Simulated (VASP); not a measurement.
Here is a VASP 6.6.1 calculation.

File INCAR:

```
PREC = Accurate
ENCUT = 520
EDIFF = 1E-6
ISMEAR = -1
SIGMA = 0.002
LREAL = Auto
LASPH = True
NELM = 120
ALGO = Normal
ISIF = 2
LWAVE = False
LCHARG = False
GGA = PS
NBANDS = 86
GGA_COMPAT = False
NELMDL = -8
```

File KPOINTS:

```
Automatic mesh
0
Gamma
  1 1 1
```

POSCAR

```
C
1.0
    9.8640000000      0.0000000000      0.0000000000
   -4.9320000000      8.5424750000      0.0000000000
    0.0000000000      0.0000000000     11.0000000000
C
32
Direct
   -0.0121559736     -0.0091659619      0.0867545455
    0.1588340371      0.0739130053      0.0895545455
   -0.0016071443      0.2469073658      0.0883272727
    0.1627922945      0.3295180846      0.0978545455
    0.0045838846      0.5038352468      0.0758272727
    0.1688948513      0.5844442038      0.0763363636
   -0.0026087484      0.7530955607      0.0913454545
    0.1651838989      0.8297595252      0.0929909091
    0.2475799895      0.0005736043      0.0967727273
    0.4184474751      0.0823531822      0.1127545455
    0.2466254956      0.2420141704      0.0985727273
    0.4134189890      0.3266149447      0.1044181818
    0.2485049035      0.4991995879      0.0867090909
    0.4141961594      0.5786964551      0.0772454545
    0.2538288023      0.7530955607      0.0903818182
    0.4147529607      0.8327094899      0.0965818182
    0.5013204150     -0.0006438415      0.1097818182
    0.6662112593      0.0812059737      0.0943000000
    0.4963728670      0.2452802028      0.1107545455
    0.6705116610      0.3394215377      0.0934909091
    0.4894751473      0.4896356150      0.0969727273
    0.6629808449      0.5778067832      0.0935000000
    0.4950888723      0.7438476554      0.0839181818
    0.6608574873      0.8279801814      0.0908636364
    0.7469638673     -0.0037811056      0.0953727273
    0.9120750285      0.0781038282      0.0931545455
    0.7504818812      0.2507001776      0.0839272727
    0.9212885777      0.3378529056      0.0746909091
    0.7524787333      0.5028285128      0.0954545455
    0.9202209545      0.5854743502      0.0918181818
    0.7429223308      0.7413191142      0.0832818182
    0.9090988173      0.8276055827      0.0813636364
```

Potentials or basis: VASP PAW PBE potentials, release 64 (C).

Run with:

```sh
$ cat potpaw_PBE.64/C/POTCAR > POTCAR
$ mpirun -np 1 vasp_gam > vasp.out
```

(1) Predict the largest force.

Results:

(1) 3.508 eV/Å.

Caveat: the k points lie up to 0.74 Å⁻¹ apart; there is no dipole correction, which matters where the two faces differ; the PAW data sets were made with another functional, which shifts forces and pressure a little.

Run time: the PBEsol single point behind this (32 atoms in its input) took 3.9 min (wall time) on one MPI rank of Intel Xeon 8481C. The host was shared with other jobs.
